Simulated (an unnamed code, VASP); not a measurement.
## Two plane-wave programs on BaMg3S4

```
Mg S Ba
1.0
     5.74242    0.00000    0.00000
     0.00000    5.74242    0.00000
     0.00000    0.00000    5.74242
Mg S Ba
3 4 1
Direct
  0.50000 0.00000 0.00000
  0.00000 0.50000 0.00000
  0.00000 0.00000 0.50000
  0.00000 0.50000 0.50000
  0.50000 0.00000 0.50000
  0.50000 0.50000 0.00000
  0.00000 0.00000 0.00000
  0.50000 0.50000 0.50000
```

Alike in both runs: task single point; functional PBE; k mesh 4 × 4 × 4; no spin polarisation.

```csv
,VASP,unnamed code
version,VASP 6.6.1,unnamed code
potentials or method,"VASP PAW PBE potentials, release 64 (Mg, S, Ba_sv)","plane waves, PAW"
plane-wave cutoff (eV),520,420
occupations,"gaussian, width 0.01 eV",fixed
valence electrons in the cell,40,64
```

VASP gave:

| Item | Value |
| --- | --- |
| gap on the k mesh at the Fermi level (eV) | 1.00 |
| pressure (GPa) | -1.1 |

Question: Which values does the unnamed code return?

Answer: gap on the k mesh at the Fermi level (eV): 1.06; pressure (GPa): -1.6.

VASP's potentials hold 40 valence electrons a cell and the unnamed code's 64, so a difference there can come from the potentials and not from the codes.

Spin-orbit coupling is off throughout.

How long it took:

|  | VASP | unnamed code |
| --- | --- | --- |
| wall time | not given | 1.8 s |
| run on | 1 core | 2 threads |
| processor | Intel Xeon Platinum 8488C (Sapphire Rapids) | Intel Xeon 6975P-C (Granite Rapids) |
| launch command | `mpirun -np 1 vasp_std > vasp.out` | `dft run input.yaml --threads 2 --pin off --max-ram 3686MiB --backend cpu --events-out ev --progress --plain --runs-dir out` |

Each time is that of a single run on a shared host, so it is rough. A time includes anything else that the run computed. The unnamed code was a development build.
